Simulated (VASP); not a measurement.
# Zn15HSe16 (a cell with a defect) (V_Zn-H) in VASP: further runs

Zn15HSe16 (a cell with a defect) (V_Zn-H) is run at these levels: LDA; tasks: single point.

All numbers are computed with VASP 6.6.1; they aren't measurements. Logs are shortened: lines on timing, memory, paths and dates and some standing lists are left out, and cuts for length are marked.

## (1) The cell of the first run

The cell holds a defect, 32 atoms: a = 9.812 Å, b = 9.812 Å, c = 9.812 Å, α = 109.47°, β = 109.47°, γ = 109.47°.

## (2) Single point, LDA, collinear spin

INCAR

```
  ALGO = Normal
  EDIFF = 1E-6
  ENCUT = 400
  GGA = CA
  GGA_COMPAT = F
  ISIF = 2
  ISMEAR = -1
  ISPIN = 2
  LASPH = T
  LCHARG = F
  LORBIT = 11
  LREAL = Auto
  LWAVE = F
  MAGMOM = 0 0 0.01 0.01 0 0.01 0.01 0.01 0.01 0.01 0.01 0 0 0 0 0.02 0 0.02 0.01 0.03 0.03 0.14 0.14 0.01 0.03 0.06 0.03 0.01 0.01 0.01 0.01 0
  NBANDS = 164
  NELM = 200
  NUPDOWN = 1.0
  PREC = Accurate
  SIGMA = 0.01
```

KPOINTS

```
Automatic mesh
0
Gamma
  1 1 1
  0.25 0.25 0.25
```

POSCAR

```
Zn15HSe16
1.0
   -5.6648850000      5.6648850000     -5.6648850000
    5.6648850000      5.6648850000      5.6648850000
    5.6648850000     -5.6648850000     -5.6648850000
Zn Se H
15 16 1
Direct
    0.0025196984     -0.0103440586      0.0021139658
    0.0029981064      0.2522544873      0.7393255955
    0.0094122075      0.5074720843      0.5048147983
    0.0103191914      0.7560136899      0.2571639028
    0.2482356363     -0.0002859965      0.7495247518
    0.2549439332      0.2614860337      0.5023301420
    0.2548586380      0.7519515254      0.0101471693
    0.4952471143     -0.0028253785      0.4965645566
    0.5056434568      0.2660749103      0.2530559513
    0.5063574005      0.5033700029      0.0166880409
    0.4955391414      0.7463957701      0.7467064173
    0.7490403964      0.0012455948      0.2499572551
    0.7427375810      0.2560844645      0.0055307691
    0.7492078289      0.5002886704      0.7508749763
    0.7370160573      0.7386677245      0.4878987797
    0.0032337503      0.0050655973      0.2554891096
   -0.0190613590      0.2301969311     -0.0201854375
    0.0031933426      0.5054806913      0.7542953277
   -0.0032312617      0.7522186122      0.5016685568
    0.2563245033      0.0037925702      0.0054019637
    0.2567020510      0.2556997269      0.7537222474
    0.2509360721      0.5055991627      0.4921146231
    0.2512138735      0.7425563871      0.2550429243
    0.5011645808      0.0028372950      0.7527323901
    0.5007467960      0.2519830395      0.4994745830
    0.4763663635      0.5009868845      0.2508132350
    0.5009233858      0.7496236266      0.0016219109
    0.7490602578     -0.0000263232      0.4998728747
    0.7537609734      0.2555159768      0.2565005294
    0.7541100124      0.5071577169      0.0052636062
    0.7492058098      0.7501226051      0.7493932946
    0.1365037095      0.3797716165      0.1295834547
```

Potentials or basis: VASP PAW LDA potentials, release 64 (Zn, Se, H).

Run with:

```console
$ cat potpaw_LDA.64/Zn/POTCAR potpaw_LDA.64/Se/POTCAR potpaw_LDA.64/H/POTCAR > POTCAR
$ mpirun -np 1 vasp_std > vasp.out
```

OUTCAR:

```text
EDIFF = 1E-6
   ENCUT = 400
   GGA = CA
   ISIF = 2
   ISMEAR = -1
   ISPIN = 2
   LASPH = T
   LORBIT = 11
   LREAL = Auto
   NELM = 200
   NUPDOWN = 1.0
   PREC = Accurate

 ion  position               nearest neighbor table
   1  0.003  0.990  0.002-  20 2.44  16 2.44  31 2.44  17 2.51
   2  0.003  0.252  0.739-  21 2.43  18 2.44  28 2.44  17 2.51
   3  0.009  0.507  0.505-  22 2.42  19 2.46  29 2.47  18 2.48
   4  0.010  0.756  0.257-  23 2.42  19 2.46  16 2.47  30 2.48
   5  0.248  1.000  0.750-  19 2.44  24 2.46  21 2.47  20 2.47
   6  0.255  0.261  0.502-  22 2.44  25 2.45  16 2.47  21 2.48
[... 13 lines left out ...]
  20  0.256  0.004  0.005-   1 2.44   5 2.47   7 2.48   9 2.49
  21  0.257  0.256  0.754-   2 2.43   5 2.47   6 2.48  10 2.49
  22  0.251  0.506  0.492-   3 2.42  11 2.42   6 2.44
  23  0.251  0.743  0.255-   4 2.42   8 2.42   7 2.45
  24  0.501  0.003  0.753-  13 2.45   5 2.46   8 2.48  11 2.48
  25  0.501  0.252  0.499-  14 2.45   6 2.45   8 2.47   9 2.48
  26  0.476  0.501  0.251-  15 2.41  10 2.42   9 2.42
  27  0.501  0.750  0.002-  12 2.45   7 2.45  11 2.47  10 2.49
  28  0.749  1.000  0.500-   2 2.44  12 2.46   8 2.47  15 2.49
  29  0.754  0.256  0.257-  13 2.43  12 2.46   9 2.46   3 2.47
  30  0.754  0.507  0.005-  13 2.43  14 2.46  10 2.46   4 2.48
  31  0.749  0.750  0.749-   1 2.44  14 2.46  11 2.47  15 2.49
  32  0.137  0.380  0.130-  17 1.49

  LATTYP: Found a body centered cubic cell.
 ALAT       =    11.3297700000

  Lattice vectors:

 A1 = (  -5.6648850000,   5.6648850000,  -5.6648850000)
 A2 = (   5.6648850000,   5.6648850000,   5.6648850000)
 A3 = (   5.6648850000,  -5.6648850000,  -5.6648850000)

Analysis of symmetry for initial positions (statically):
=====================================================================
 Subroutine PRICEL returns:
 Original cell was already a primitive cell.

 Routine SETGRP: Setting up the symmetry group for a
 body centered cubic supercell.

 Subroutine GETGRP returns: Found  1 space group operations
 (whereof  1 operations were pure point group operations)
 out of a pool of 48 trial point group operations.

The static configuration has the point symmetry C_1 .

Analysis of symmetry for dynamics (positions and initial velocities):
=====================================================================
 Subroutine PRICEL returns:
 Original cell was already a primitive cell.

 Routine SETGRP: Setting up the symmetry group for a
 body centered cubic supercell.

 Subroutine GETGRP returns: Found  1 space group operations
 (whereof  1 operations were pure point group operations)
 out of a pool of 48 trial point group operations.

The dynamic configuration has the point symmetry C_1 .

Analysis of structural, dynamic, and magnetic symmetry:
=====================================================================
 Subroutine PRICEL returns:
 Original cell was already a primitive cell.

 Routine SETGRP: Setting up the symmetry group for a
 body centered cubic supercell.

 Subroutine GETGRP returns: Found  1 space group operations
 (whereof  1 operations were pure point group operations)
 out of a pool of 48 trial point group operations.

The overall configuration has the point symmetry C_1 .

 Subroutine INISYM returns: Found  1 space group operations
 (whereof  1 operations are pure point group operations),
 and found     1 'primitive' translations

----------------------------------------------------------------------------------------

                                     Primitive cell

  volume of cell :     727.1655

  direct lattice vectors                    reciprocal lattice vectors
    -5.664885000  5.664885000 -5.664885000     0.000000000  0.088263045 -0.088263045
     5.664885000  5.664885000  5.664885000     0.088263045  0.088263045  0.000000000
     5.664885000 -5.664885000 -5.664885000     0.088263045  0.000000000 -0.088263045

  length of vectors
     9.811868639  9.811868639  9.811868639     0.124822795  0.124822795  0.124822795

  position of ions in fractional coordinates (direct lattice)
     0.002519698  0.989655941  0.002113966
     0.002998106  0.252254487  0.739325595
     0.009412207  0.507472084  0.504814798
     0.010319191  0.756013690  0.257163903
     0.248235636  0.999714004  0.749524752
     0.254943933  0.261486034  0.502330142
[... 24 lines left out ...]
     0.749205810  0.750122605  0.749393295
     0.136503709  0.379771617  0.129583455

  ion indices of the primitive-cell ions
   primitive index   ion index
                 1           1
                 2           2
                 3           3
                 4           4
                 5           5
                 6           6
[... 24 lines left out ...]
                31          31
                32          32

----------------------------------------------------------------------------------------

 KPOINTS: Automatic mesh

Automatic generation of k-mesh.
 Grid dimensions read from file:
 generate k-points for:    1    1    1

 Generating k-lattice:

  Cartesian coordinates                     Fractional coordinates (reciprocal lattice)
     0.000000000  0.088263045 -0.088263045     1.000000000  0.000000000  0.000000000
     0.088263045  0.088263045  0.000000000     0.000000000  1.000000000  0.000000000
     0.088263045  0.000000000 -0.088263045     0.000000000  0.000000000  1.000000000

  Length of vectors
     0.124822795  0.124822795  0.124822795

  Shift w.r.t. Gamma in fractional coordinates (k-lattice)
     0.250000000  0.250000000  0.250000000

 Subroutine IBZKPT returns following result:
 ===========================================

 Found      1 irreducible k-points:

 Following reciprocal coordinates:
            Coordinates               Weight
  0.250000  0.250000  0.250000      2.000000
   k-points           NKPTS =      1   k-points in BZ     NKDIM =      1   number of bands    NBANDS=    164
   number of dos      NEDOS =    301   number of ions     NIONS =     32
   total plane-waves  NPLWV = 262144
   dimension x,y,z NGX =    64 NGY =   64 NGZ =   64
   dimension x,y,z NGXF=   128 NGYF=  128 NGZF=  128
   ions per type =              15  16   1
   NGX,Y,Z   is equivalent  to a cutoff of  10.84, 10.84, 10.84 a.u.
   NGXF,Y,Z  is equivalent  to a cutoff of  21.69, 21.69, 21.69 a.u.
 SYSTEM =  unknown system
   PREC   = accura    normal or accurate (medium, high low for compatibility)
   ISTART =      0    job   : 0-new  1-cont  2-samecut
   ICHARG =      2    charge: 1-file 2-atom 10-const
   ISPIN  =      2    spin polarized calculation?
   LNONCOLLINEAR =      F non collinear calculations
   LSORBIT =      F    spin-orbit coupling
   LASPH  =      T    aspherical Exc in radial PAW
   ENCUT  =  400.0 eV  29.40 Ry    5.42 a.u.  16.00 16.00 16.00*2*pi/ulx,y,z
   NELM   =    200;   NELMIN=  2; NELMDL= -5     # of ELM steps
   EDIFF  = 0.1E-05   stopping-criterion for ELM
   LREAL  =      T    real-space projection
   EDIFFG = 0.1E-04   stopping-criterion for IOM
   NSW    =      0    number of steps for IOM
   IBRION =     -1    ionic relax: 0-MD 1-quasi-New 2-CG
   NFREE  =      0    steps in history (QN), initial steepest desc. (CG)
   ISIF   =      2    stress and relaxation
   ISYM   =      2    0-nonsym 1-usesym 2-fastsym
   POTIM  = 0.5000    time-step for ionic-motion
   TEBEG  =    0.0;   TEEND  =   0.0 temperature during run
   PSTRESS=    0.0 pullay stress
   NELECT =     277.0000    total number of electrons
   NUPDOWN=       1.0000    fix difference up-down
   EMIN   =  10.00;   EMAX   =-10.00  energy-range for DOS
   EFERMI =   0.00;   METHOD = LEGACY
   ISMEAR =    -1;   SIGMA  =   0.01  broadening in eV -4-tet -1-fermi 0-gaus
   EFERMI_NEDOS =   21; number of points for ismear=-14 and -15
   IALGO  =     38    algorithm
   IMIX   =      4    mixing-type and parameters
     AMIX     =   0.40;   BMIX     =  1.00
     AMIX_MAG =   1.60;   BMIX_MAG =  1.00
  volume/ion in A,a.u.               =      22.72       153.35
  Fermi-wavevector in a.u.,A,eV,Ry     =   1.186744  2.242621 19.161914  1.408361
  Thomas-Fermi vector in A             =   2.322910
   LORBIT       =     11    0 simple, 1 ext, 2 COOP (PROOUT), +10 PAW based schemes
   GGA     = CA    functional components
   LHFCALC =     F    Hartree Fock is set to
   AEXX    =    0.0000 exact exchange contribution
   IVDW    =     0    specifies the selected vdW correction
   LEPSILON=     F    determine dielectric tensor
   LRPA    =     F    only Hartree local field effects (RPA)
 spin polarized calculation
  energy-cutoff  :      400.00
  volume of cell :      727.17
 maximum number of plane-waves:     13172
 NGX is ok and might be reduce to    64
   NGX = 31   NGY = 31   NGZ = 31

 number of electron     277.0000003 magnetization       1.0000224

 Free energy of the ion-electron system (eV)
  ---------------------------------------------------
  ext. energy  EPLUGINS =         0.00000000
  ---------------------------------------------------
  free energy    TOTEN  =      -115.50644258 eV

  energy without entropy =     -115.49777774  energy(sigma->0) =     -115.50211016

 E-fermi :   1.2214     XC(G=0):  -9.5916

 val. band max:        1.2045477260   @ k =   0.2500   0.2500   0.2500
 cond. band min:       1.2382898186   @ k =   0.2500   0.2500   0.2500
 fundamental gap:      0.0337420926
 Fermi energy:         1.4315087348

 spin component 1

 k-point     1 :       0.2500    0.2500    0.2500
  band No.  band energies     occupation
      1     -12.0587      1.00000
      2     -11.5015      1.00000
      3     -11.4912      1.00000
      4     -11.4459      1.00000
      5     -11.2465      1.00000
      6     -10.9848      1.00000
[... 142 lines left out ...]
    149       5.0180      0.00000
    150       5.0344      0.00000
 Fermi energy:         1.2214187723

 spin component 2

 k-point     1 :       0.2500    0.2500    0.2500
  band No.  band energies     occupation
      1     -12.0452      1.00000
      2     -11.4744      1.00000
      3     -11.4709      1.00000
      4     -11.4217      1.00000
      5     -11.2167      1.00000
      6     -10.9668      1.00000
[... 142 lines left out ...]
    149       5.0307      0.00000
    150       5.0462      0.00000
 [bands above 150 left out]

------------------------ aborting loop because EDIFF is reached ----------------------------------------

  FORCE on cell =-STRESS in cart. coord.  units (eV):
  Direction    XX          YY          ZZ          XY          YZ          ZX
  --------------------------------------------------------------------------------------
  -------------------------------------------------------------------------------------
  Total      -13.8611143    -15.2153581    -15.2201131      0.0312633     -1.3438077     -0.0353244
  in kB      -30.5404506    -33.5242813    -33.5347580      0.0688830     -2.9608365     -0.0778309
  external PRESSURE =     -32.5331633 kB  Pullay stress =       0.0000000 kB

 VOLUME and BASIS-vectors are now :
 -----------------------------------------------------------------------------
  energy-cutoff  :      400.00
  volume of cell :      727.17
      direct lattice vectors                 reciprocal lattice vectors
    -5.664885000  5.664885000 -5.664885000     0.000000000  0.088263045 -0.088263045
     5.664885000  5.664885000  5.664885000     0.088263045  0.088263045  0.000000000
     5.664885000 -5.664885000 -5.664885000     0.088263045  0.000000000 -0.088263045

 POSITION                                       TOTAL-FORCE (eV/Angst)
 -----------------------------------------------------------------------------------
      5.60399      5.60859      5.58004        -0.009087      0.007565      0.016332
      5.60020     -2.74222     -2.77619        -0.002051     -0.017527      0.001004
      5.68117      0.06837     -0.03827        -0.013053     -0.002779     -0.009970
      5.68108      2.88438      2.76747        -0.011888     -0.008698      0.003646
      8.50301      2.82352      0.01107         0.028527      0.014533     -0.015451
      2.88270      0.07987     -2.80858         0.010476      0.004670      0.007367
[... 24 lines left out ...]
      4.25042      4.24830     -4.24003        -0.012879     -0.009275     -0.007334
      2.11216      2.19056      0.64401         0.103499      0.112375     -0.112059
 -----------------------------------------------------------------------------------
    total drift:                                0.044896      0.012521     -0.005567

  FREE ENERGIE OF THE ION-ELECTRON SYSTEM (eV)
  ---------------------------------------------------
  free  energy   TOTEN  =      -115.5064425787 eV

  energy  without entropy=     -115.4977777390  energy(sigma->0) =     -115.50211016

 total charge

# of ion       s       p       d       tot
------------------------------------------
    1        0.543   0.455   9.783  10.781
    2        0.543   0.455   9.783  10.781
    3        0.545   0.454   9.781  10.780
    4        0.545   0.454   9.781  10.780
    5        0.541   0.448   9.783  10.772
    6        0.544   0.446   9.780  10.770
[... 24 lines left out ...]
   31        1.439   2.418   0.028   3.885
   32        0.487   0.027   0.000   0.514
--------------------------------------------------
tot         31.722  45.269 147.194 224.186

 magnetization (x)

# of ion       s       p       d       tot
------------------------------------------
    1       -0.000  -0.000   0.002   0.001
    2       -0.000  -0.000   0.002   0.001
    3       -0.001   0.002   0.006   0.008
    4       -0.001   0.002   0.006   0.007
    5       -0.001   0.002   0.003   0.004
    6       -0.001   0.006   0.008   0.013
[... 24 lines left out ...]
   31        0.000   0.008   0.000   0.008
   32       -0.000   0.000   0.000  -0.000
--------------------------------------------------
tot          0.005   0.608   0.066   0.679
```

Wall time 6.4 min (1 thread of Intel Xeon Platinum 8259CL at 2.50GHz (Skylake/Cascade Lake), shared host); peak memory 0.52 GiB.

What came out:

* Free energy: -115.5064 eV
* Pressure: -3.3 GPa
* Largest force: 0.332 eV/Å
* Net moment: 1.00 μB per cell
* Site moments: Zn +0.00, +0.01; Se +0.02, +0.01, +0.03, +0.14, +0.06; H -0.00 μB
* Valence electrons inside the program's atomic spheres: Zn 10.78, 10.77; Se 3.88, 3.92, 3.89, 3.84, 3.83, 3.85; H 0.51

Forces in eV/Å, atoms in the order of the input:
```
Zn  -0.009  0.008  0.016
Zn  -0.002 -0.018  0.001
Zn  -0.013 -0.003 -0.010
Zn  -0.012 -0.009  0.004
Zn   0.029  0.015 -0.015
Zn   0.010  0.005  0.007
Zn   0.027 -0.011 -0.010
Zn  -0.018 -0.015  0.018
Zn   0.003 -0.079 -0.007
Zn  -0.005  0.014  0.101
Zn  -0.009 -0.018  0.021
Zn  -0.011 -0.022 -0.009
Zn  -0.025 -0.008  0.004
Zn  -0.013  0.009  0.023
Zn   0.065  0.006 -0.015
Se  -0.008  0.009  0.015
Se  -0.185 -0.195  0.195
Se  -0.012 -0.017 -0.007
Se  -0.033  0.016 -0.015
Se   0.002 -0.001  0.030
Se   0.004 -0.026 -0.004
Se   0.123 -0.134 -0.157
Se   0.117  0.161  0.135
Se   0.006 -0.010  0.011
Se   0.025  0.022 -0.010
Se  -0.180  0.180 -0.193
Se   0.019  0.007 -0.029
Se  -0.011  0.015  0.017
Se   0.010  0.026  0.033
Se   0.014 -0.029 -0.031
Se  -0.013 -0.009 -0.007
H    0.103  0.112 -0.112
```

Stress tensor (GPa, compression positive):
```
-3.05  0.01 -0.01
 0.01 -3.35 -0.30
-0.01 -0.30 -3.35
```

Caveat: the k points lie up to 0.78 Å⁻¹ apart; the total moment is fixed, so each spin has its own Fermi level.

[end of part 1 of 2]
